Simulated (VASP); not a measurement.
# TiAl3 (I4/mmm) in VASP: a series of runs, part 2 of 2

VASP 6.6.1. The steps go on from the part before.

## (5) Single point, r2SCAN (biaxial strain in the a-b plane: -2.0 %, then relaxed in part)

The input, POSCAR:

```
TiAl3
1.0
    3.7475206963      0.0000000000      0.0000000000
    0.0000000000      3.7475206963      0.0000000000
    0.0000000000      0.0000000000      8.6295816340
Ti Al
2 6
Direct
    0.0000000000      0.0000000000      0.0000000000
    0.5000000000      0.5000000000      0.5000000000
    0.5000000000      0.5000000000      0.0000000000
    0.0000000000      0.5000000000      0.2500000000
    0.5000000000      0.0000000000      0.2500000000
    0.0000000000      0.0000000000      0.5000000000
    0.5000000000      0.0000000000      0.7500000000
    0.0000000000      0.5000000000      0.7500000000
```

The input, INCAR.step1:

```
SYSTEM = TiAl3
PREC = Accurate ; ENCUT = 520
ISMEAR = 0 ; SIGMA = 0.1
LREAL = .FALSE. ; LASPH = .TRUE.
NELM = 60 ; NBANDS = 31
GGA = PE ; ALGO = Normal
EDIFF = 1E-4 ; LWAVE = .TRUE.
LCHARG = .FALSE.
```

The input, INCAR.step2:

```
SYSTEM = TiAl3
PREC = Accurate ; ENCUT = 520
EDIFF = 1E-6 ; ISMEAR = 0
SIGMA = 0.1 ; LREAL = .FALSE.
LASPH = .TRUE. ; NELM = 60
ALGO = Normal ; ISIF = 2
LWAVE = .FALSE. ; LCHARG = .TRUE.
METAGGA = R2SCAN ; LMIXTAU = .TRUE.
LELF = .TRUE. ; LVHAR = .TRUE.
NBANDS = 31 ; ISTART = 1
```

The input, KPOINTS:

```
Automatic mesh
0
G
  10 10 4
  0 0 0
```

Potentials or basis: VASP PAW PBE potentials, release 64 (Ti_sv, Al).

On the command line:

```console
$ cat potpaw_PBE.64/Ti_sv/POTCAR potpaw_PBE.64/Al/POTCAR > POTCAR
$ cp INCAR.step1 INCAR
$ mpirun -np 1 vasp_std > vasp.out
$ cp INCAR.step2 INCAR
$ mpirun -np 1 vasp_std > vasp.out
```

OUTCAR:

```text
SYSTEM = TiAl3
   PREC = Accurate
   ENCUT = 520
   EDIFF = 1E-6
   ISMEAR = 0
   LREAL = .FALSE.
   LASPH = .TRUE.
   NELM = 60
   ISIF = 2
   METAGGA = R2SCAN
   ISTART = 1

 ion  position               nearest neighbor table
   1  0.000  0.000  0.000-   3 2.65   3 2.65   3 2.65   3 2.65   8 2.86   4 2.86   4 2.86   8 2.86
                             5 2.86   5 2.86   7 2.86   7 2.86
   2  0.500  0.500  0.500-   6 2.65   6 2.65   6 2.65   6 2.65   8 2.86   5 2.86   5 2.86   7 2.86
                             4 2.86   4 2.86   8 2.86   7 2.86
   3  0.500  0.500  0.000-   1 2.65   1 2.65   1 2.65   1 2.65   8 2.86   4 2.86   5 2.86   7 2.86
                             5 2.86   4 2.86   8 2.86   7 2.86
   4  0.000  0.500  0.250-   5 2.65   5 2.65   5 2.65   5 2.65   6 2.86   1 2.86   2 2.86   6 2.86
                             2 2.86   3 2.86   3 2.86   1 2.86
   5  0.500  0.000  0.250-   4 2.65   4 2.65   4 2.65   4 2.65   6 2.86   2 2.86   3 2.86   2 2.86
                             1 2.86   3 2.86   6 2.86   1 2.86
   6  0.000  0.000  0.500-   2 2.65   2 2.65   2 2.65   2 2.65   8 2.86   4 2.86   4 2.86   8 2.86
                             5 2.86   5 2.86   7 2.86   7 2.86
   7  0.500  0.000  0.750-   8 2.65   8 2.65   8 2.65   8 2.65   1 2.86   2 2.86   3 2.86   2 2.86
                             1 2.86   6 2.86   3 2.86   6 2.86
   8  0.000  0.500  0.750-   7 2.65   7 2.65   7 2.65   7 2.65   1 2.86   1 2.86   6 2.86   2 2.86
                             2 2.86   3 2.86   3 2.86   6 2.86

  LATTYP: Found a simple tetragonal cell.
 ALAT       =     3.7475206963
 C/A-ratio  =     2.3027442230

  Lattice vectors:

 A1 = (   3.7475206963,   0.0000000000,   0.0000000000)
 A2 = (   0.0000000000,   3.7475206963,   0.0000000000)
 A3 = (   0.0000000000,   0.0000000000,   8.6295816340)

Analysis of symmetry for initial positions (statically):
=====================================================================
 Subroutine PRICEL returns following result:

  LATTYP: Found a body centered tetragonal cell.
 ALAT       =     3.7475206963
 C/A-ratio  =     2.3027442230

  Lattice vectors:

 A1 = (   1.8737603482,  -1.8737603482,  -4.3147908170)
 A2 = (  -1.8737603482,   1.8737603481,  -4.3147908170)
 A3 = (   1.8737603482,   1.8737603482,   4.3147908170)

   2 primitive cells build up your supercell.

 Routine SETGRP: Setting up the symmetry group for a
 simple tetragonal supercell.

 Subroutine GETGRP returns: Found 16 space group operations
 (whereof 16 operations were pure point group operations)
 out of a pool of 16 trial point group operations.

The static configuration has the point symmetry D_4h.

Analysis of symmetry for dynamics (positions and initial velocities):
=====================================================================
 Subroutine PRICEL returns following result:

  LATTYP: Found a body centered tetragonal cell.
 ALAT       =     3.7475206963
 C/A-ratio  =     2.3027442230

  Lattice vectors:

 A1 = (   1.8737603482,  -1.8737603482,  -4.3147908170)
 A2 = (  -1.8737603482,   1.8737603481,  -4.3147908170)
 A3 = (   1.8737603482,   1.8737603482,   4.3147908170)

   2 primitive cells build up your supercell.

[... 70 lines left out ...]
  0.200000  0.000000  0.000000      4.000000
  0.300000  0.000000  0.000000      4.000000
  0.400000  0.000000  0.000000      4.000000
  0.500000  0.000000  0.000000      2.000000
[... 16 lines left out ...]
  0.100000  0.000000  0.250000      8.000000
  0.200000  0.000000  0.250000      8.000000
 [... further k-points ...]
   k-points           NKPTS =     63   k-points in BZ     NKDIM =     63   number of bands    NBANDS=     31
   number of dos      NEDOS =    301   number of ions     NIONS =      8
   total plane-waves  NPLWV =  50176
   dimension x,y,z NGX =    28 NGY =   28 NGZ =   64
   dimension x,y,z NGXF=    56 NGYF=   56 NGZF=  128
   ions per type =               2   6
   NGX,Y,Z   is equivalent  to a cutoff of  12.42, 12.42, 12.33 a.u.
   NGXF,Y,Z  is equivalent  to a cutoff of  24.84, 24.84, 24.66 a.u.
 SYSTEM =  TiAl3
   PREC   = accura    normal or accurate (medium, high low for compatibility)
   ISTART =      1    job   : 0-new  1-cont  2-samecut
   ICHARG =      0    charge: 1-file 2-atom 10-const
   ISPIN  =      1    spin polarized calculation?
   LNONCOLLINEAR =      F non collinear calculations
   LSORBIT =      F    spin-orbit coupling
   LASPH  =      T    aspherical Exc in radial PAW
   ENCUT  =  520.0 eV  38.22 Ry    6.18 a.u.   6.97  6.97 16.05*2*pi/ulx,y,z
   NELM   =     60;   NELMIN=  2; NELMDL=  0     # of ELM steps
   EDIFF  = 0.1E-05   stopping-criterion for ELM
   LREAL  =      F    real-space projection
   EDIFFG = 0.1E-04   stopping-criterion for IOM
   NSW    =      0    number of steps for IOM
   IBRION =     -1    ionic relax: 0-MD 1-quasi-New 2-CG
   NFREE  =      0    steps in history (QN), initial steepest desc. (CG)
   ISIF   =      2    stress and relaxation
   ISYM   =      2    0-nonsym 1-usesym 2-fastsym
   POTIM  = 0.5000    time-step for ionic-motion
   TEBEG  =    0.0;   TEEND  =   0.0 temperature during run
   PSTRESS=    0.0 pullay stress
   NELECT =      42.0000    total number of electrons
   NUPDOWN=      -1.0000    fix difference up-down
   EMIN   =  10.00;   EMAX   =-10.00  energy-range for DOS
   EFERMI =   0.00;   METHOD = LEGACY
   ISMEAR =     0;   SIGMA  =   0.10  broadening in eV -4-tet -1-fermi 0-gaus
   EFERMI_NEDOS =   21; number of points for ismear=-14 and -15
   IALGO  =     38    algorithm
   IMIX   =      4    mixing-type and parameters
     AMIX     =   0.40;   BMIX     =  1.00
     AMIX_MAG =   1.60;   BMIX_MAG =  1.00
  volume/ion in A,a.u.               =      15.15       102.23
  Fermi-wavevector in a.u.,A,eV,Ry     =   1.149914  2.173022 17.991010  1.322302
  Thomas-Fermi vector in A             =   2.286581
   LORBIT       =      0    0 simple, 1 ext, 2 COOP (PROOUT), +10 PAW based schemes
   METAGGA = R2SCAN    functional components
   LHFCALC =     F    Hartree Fock is set to
   AEXX    =    0.0000 exact exchange contribution
   IVDW    =     0    specifies the selected vdW correction
   LEPSILON=     F    determine dielectric tensor
   LRPA    =     F    only Hartree local field effects (RPA)
 non-spin polarized calculation
 Gauss-broadening in eV      SIGMA  =   0.10
  energy-cutoff  :      520.00
  volume of cell :      121.19
 maximum number of plane-waves:      3304
 NGX is ok and might be reduce to    28

 number of electron      41.9999995 magnetization

 Free energy of the ion-electron system (eV)
  ---------------------------------------------------
  ext. energy  EPLUGINS =         0.00000000
  ---------------------------------------------------
  free energy    TOTEN  =       -69.73060128 eV

  energy without entropy =      -69.71524496  energy(sigma->0) =      -69.72292312

 E-fermi :   8.6944     XC(G=0): -11.6920

 val. band max:        8.6854949834   @ k =   0.4000   0.2000   0.2500
 cond. band min:       8.6951036066   @ k =   0.5000   0.1000   0.0000
 fundamental gap:      0.0096086232
 Fermi energy:         8.6943529713

 k-point     1 :       0.0000    0.0000    0.0000
  band No.  band energies     occupation
      1     -50.0145      2.00000
      2     -50.0144      2.00000
      3     -25.2917      2.00000
      4     -25.2917      2.00000
      5     -25.2914      2.00000
      6     -25.2914      2.00000
[... 805 lines left out ...]
     30      12.9616      0.00000
     31      13.3326      0.00000

 [... further k-points ...]

------------------------ aborting loop because EDIFF is reached ----------------------------------------

  FORCE on cell =-STRESS in cart. coord.  units (eV):
  Direction    XX          YY          ZZ          XY          YZ          ZX
  --------------------------------------------------------------------------------------
  -------------------------------------------------------------------------------------
  Total        4.6247857      4.6247857     -0.0673551      0.0000000      0.0000000     -0.0000000
  in kB       61.1398502     61.1398502     -0.8904374      0.0000000      0.0000000     -0.0000000
  external PRESSURE =      40.4630876 kB  Pullay stress =       0.0000000 kB

 VOLUME and BASIS-vectors are now :
 -----------------------------------------------------------------------------
  energy-cutoff  :      520.00
  volume of cell :      121.19
      direct lattice vectors                 reciprocal lattice vectors
     3.747520696  0.000000000  0.000000000     0.266843089  0.000000000  0.000000000
     0.000000000  3.747520696  0.000000000     0.000000000  0.266843089  0.000000000
     0.000000000  0.000000000  8.629581634     0.000000000  0.000000000  0.115880473

 POSITION                                       TOTAL-FORCE (eV/Angst)
 -----------------------------------------------------------------------------------
      0.00000      0.00000      0.00000         0.000000      0.000000     -0.000000
      1.87376      1.87376      4.31479         0.000000      0.000000      0.000000
      1.87376      1.87376      0.00000         0.000000      0.000000     -0.000000
      0.00000      1.87376      2.15740        -0.000000     -0.000000      0.000000
      1.87376      0.00000      2.15740        -0.000000      0.000000      0.000000
      0.00000      0.00000      4.31479         0.000000      0.000000     -0.000000
      1.87376      0.00000      6.47219         0.000000     -0.000000     -0.000000
      0.00000      1.87376      6.47219         0.000000      0.000000     -0.000000
 -----------------------------------------------------------------------------------
    total drift:                                0.000000      0.000000      0.000000

  FREE ENERGIE OF THE ION-ELECTRON SYSTEM (eV)
  ---------------------------------------------------
  free  energy   TOTEN  =       -69.7306012779 eV

  energy  without entropy=      -69.7152449586  energy(sigma->0) =      -69.72292312
```

Run time: 5.8 min. Hardware: 1 thread of Intel Xeon 6975P-C (Granite Rapids), shared host; peak memory 0.35 GiB.

Results:

```yaml
Free_energy: -69.7306 eV
Pressure: 4.0 GPa
Band_gap_on_the_k_mesh: zero (bands 21 and 22 overlap by 2.42 eV)
```

Levels at points of the mesh, in eV from the Fermi level:
```
           k point  band 19  band 20  band 21  band 22  band 23  band 24
(0.00, 0.00, 0.00)    -0.88    -0.32     0.82     0.82     0.92     1.03
(0.50, 0.00, 0.00)    -1.06    -1.06     0.39     0.39     2.22     2.22
(0.50, 0.50, 0.00)    -2.45    -2.45    -1.17    -1.17     2.09     2.09
(0.00, 0.00, 0.50)    -0.44    -0.44     0.97     0.97     1.35     1.35
(0.50, 0.00, 0.50)    -0.38    -0.38     0.65     0.65     2.22     2.22
(0.50, 0.50, 0.50)    -2.06    -2.06    -1.44    -1.44     0.81     0.81
```

Caveat: the cell differs from its parent crystal (biaxial strain in the a-b plane: -2.0 %, then relaxed in part); the stress differs along the axes, from -0 to 6 GPa; the PAW data sets were made with another functional, which shifts forces and pressure a little.

## (6) Single point, r2SCAN (biaxial strain in the a-b plane: -2.0 %)

Changes to POSCAR since step 5:

```diff
@@ -4,3 +4,3 @@
     0.0000000000      3.7475206963      0.0000000000
-    0.0000000000      0.0000000000      8.6295816340
+    0.0000000000      0.0000000000      8.6665960369
 Ti Al
```

The input, INCAR.step1:

```
SYSTEM = TiAl3
PREC = Accurate
ENCUT = 520
ISMEAR = 0
SIGMA = 0.1
LREAL = .FALSE.
LASPH = .TRUE.
NELM = 100
NBANDS = 31
GGA = PE
ALGO = Normal
EDIFF = 1E-4
LWAVE = .TRUE.
LCHARG = .FALSE.
```

The input, INCAR.step2:

```
SYSTEM = TiAl3
PREC = Accurate
ENCUT = 520
EDIFF = 1E-6
ISMEAR = 0
SIGMA = 0.1
LREAL = .FALSE.
LASPH = .TRUE.
NELM = 100
ALGO = Normal
ISIF = 2
LWAVE = .FALSE.
LCHARG = .FALSE.
METAGGA = R2SCAN
LMIXTAU = .TRUE.
NBANDS = 31
ISTART = 1
```

KPOINTS is that of step 5.

Potentials or basis: VASP PAW PBE potentials, release 64 (Ti_sv, Al).

On the command line:

```console
$ cat potpaw_PBE.64/Ti_sv/POTCAR potpaw_PBE.64/Al/POTCAR > POTCAR
$ cp INCAR.step1 INCAR
$ mpirun -np 1 vasp_std > vasp.out
$ cp INCAR.step2 INCAR
$ mpirun -np 1 vasp_std > vasp.out
```

OUTCAR:

```text
SYSTEM = TiAl3
   PREC = Accurate
   ENCUT = 520
   EDIFF = 1E-6
   ISMEAR = 0
   LREAL = .FALSE.
   LASPH = .TRUE.
   NELM = 100
   ISIF = 2
   METAGGA = R2SCAN
   ISTART = 1

 ion  position               nearest neighbor table
   1  0.000  0.000  0.000-   3 2.65   3 2.65   3 2.65   3 2.65   8 2.86   4 2.86   4 2.86   8 2.86
                             5 2.86   5 2.86   7 2.86   7 2.86
   2  0.500  0.500  0.500-   6 2.65   6 2.65   6 2.65   6 2.65   8 2.86   5 2.86   5 2.86   7 2.86
                             4 2.86   4 2.86   8 2.86   7 2.86
   3  0.500  0.500  0.000-   1 2.65   1 2.65   1 2.65   1 2.65   8 2.86   4 2.86   5 2.86   7 2.86
[... 1055 lines left out ...]
  in kB       58.8402766     58.8402766    -11.9482534      0.0000000      0.0000000      0.0000000
  external PRESSURE =      35.2440999 kB  Pullay stress =       0.0000000 kB

 VOLUME and BASIS-vectors are now :
 -----------------------------------------------------------------------------
  energy-cutoff  :      520.00
  volume of cell :      121.71
      direct lattice vectors                 reciprocal lattice vectors
     3.747520696  0.000000000  0.000000000     0.266843089  0.000000000  0.000000000
     0.000000000  3.747520696  0.000000000     0.000000000  0.266843089  0.000000000
     0.000000000  0.000000000  8.666596037     0.000000000  0.000000000  0.115385556

 POSITION                                       TOTAL-FORCE (eV/Angst)
 -----------------------------------------------------------------------------------
      0.00000      0.00000      0.00000        -0.000000     -0.000000      0.000000
      1.87376      1.87376      4.33330        -0.000000     -0.000000     -0.000000
      1.87376      1.87376      0.00000        -0.000000     -0.000000      0.000000
      0.00000      1.87376      2.16665         0.000000      0.000000      0.000000
      1.87376      0.00000      2.16665        -0.000000      0.000000      0.000000
      0.00000      0.00000      4.33330        -0.000000     -0.000000      0.000000
      1.87376      0.00000      6.49995         0.000000      0.000000      0.000000
      0.00000      1.87376      6.49995        -0.000000     -0.000000      0.000000
 -----------------------------------------------------------------------------------
    total drift:                               -0.000000      0.000000      0.000000

  FREE ENERGIE OF THE ION-ELECTRON SYSTEM (eV)
  ---------------------------------------------------
  free  energy   TOTEN  =       -69.7286573961 eV

  energy  without entropy=      -69.7131609994  energy(sigma->0) =      -69.72090920
```

OSZICAR.step1:

```text
N       E                     dE             d eps       ncg     rms          rms(c)
DAV:   1     0.341702839611E+03    0.34170E+03   -0.18384E+04  3906   0.132E+03
DAV:   2    -0.863014399913E+01   -0.35033E+03   -0.33933E+03  3976   0.368E+02
DAV:   3    -0.424592506324E+02   -0.33829E+02   -0.32986E+02  6440   0.102E+02
DAV:   4    -0.449501192685E+02   -0.24909E+01   -0.24688E+01  5617   0.225E+01
DAV:   5    -0.450805143387E+02   -0.13040E+00   -0.13038E+00  5584   0.420E+00    0.160E+01
DAV:   6    -0.424847007430E+02    0.25958E+01   -0.41258E+01  5514   0.399E+01    0.917E+00
DAV:   7    -0.413791305740E+02    0.11056E+01   -0.14705E+01  5093   0.251E+01    0.475E+00
DAV:   8    -0.412225187216E+02    0.15661E+00   -0.17096E+00  5197   0.966E+00    0.153E+00
DAV:   9    -0.411834861174E+02    0.39033E-01   -0.23009E-01  5160   0.338E+00    0.479E-01
DAV:  10    -0.411852843013E+02   -0.17982E-02   -0.18629E-02  5692   0.757E-01    0.318E-01
DAV:  11    -0.411869213440E+02   -0.16370E-02   -0.24308E-02  5535   0.987E-01    0.320E-01
DAV:  12    -0.411846782978E+02    0.22430E-02   -0.81387E-03  5381   0.620E-01    0.398E-02
DAV:  13    -0.411846904474E+02   -0.12150E-04   -0.32075E-04  4489   0.896E-02
   1 F= -.41184690E+02 E0= -.41176727E+02  d E =-.159273E-01
```

Wall time 5.9 min (1 thread of Intel Xeon 6975P-C (Granite Rapids), shared host); peak memory 0.35 GiB.

What came out:

```yaml
Free_energy: -69.7287 eV
Pressure: 3.5 GPa
Band_gap_on_the_k_mesh: zero (bands 21 and 22 overlap by 2.44 eV)
```

Caveat: the cell differs from its parent crystal (biaxial strain in the a-b plane: -2.0 %); the stress differs along the axes, from -1 to 6 GPa; the PAW data sets were made with another functional, which shifts forces and pressure a little.

## (7) Summary

| task | cell | k mesh | cutoff (eV) | gap on the mesh (eV) | pressure (GPa) |
| --- | --- | --- | --- | --- | --- |
| relaxation of shape and atoms at fixed volume | relaxed from a = 5.114 Å, angles 135.6, 135.6, 64.5°, 4 atoms, atomic positions A | 16 × 16 × 16 | 550 | none | -3.3 |
| single point | a = 3.824, b = 3.824, c = 8.478 Å, 8 atoms, atomic positions B | 10 × 10 × 4 | 520 | none | 1.1 |
| single point | a = 3.824, b = 3.824, c = 8.564 Å, 8 atoms, atomic positions B | 10 × 10 × 4 | 520 | none | -0.1 |
| single point | a = 3.748, b = 3.748, c = 8.630 Å, 8 atoms, atomic positions B | 10 × 10 × 4 | 520 | none | 4.0 |
| single point | a = 3.748, b = 3.748, c = 8.667 Å, 8 atoms, atomic positions B | 10 × 10 × 4 | 520 | none | 3.5 |

Alike in all rows: level r2SCAN; potentials or basis VASP PAW PBE potentials, release 64 (Ti_sv, Al); no spin polarisation; smearing gaussian 0.1 eV.

Caveats: the PAW data sets were made with another functional, which shifts forces and pressure a little; the stress differs along the axes, from -0 to 6 GPa (at least some runs); the stress differs along the axes, from -1 to 6 GPa (at least some runs).

Total energies depend on the potentials used, so only differences within one code and one set of settings carry meaning.

The gap in the log of VASP goes by the Fermi energy; the results here count the filled bands.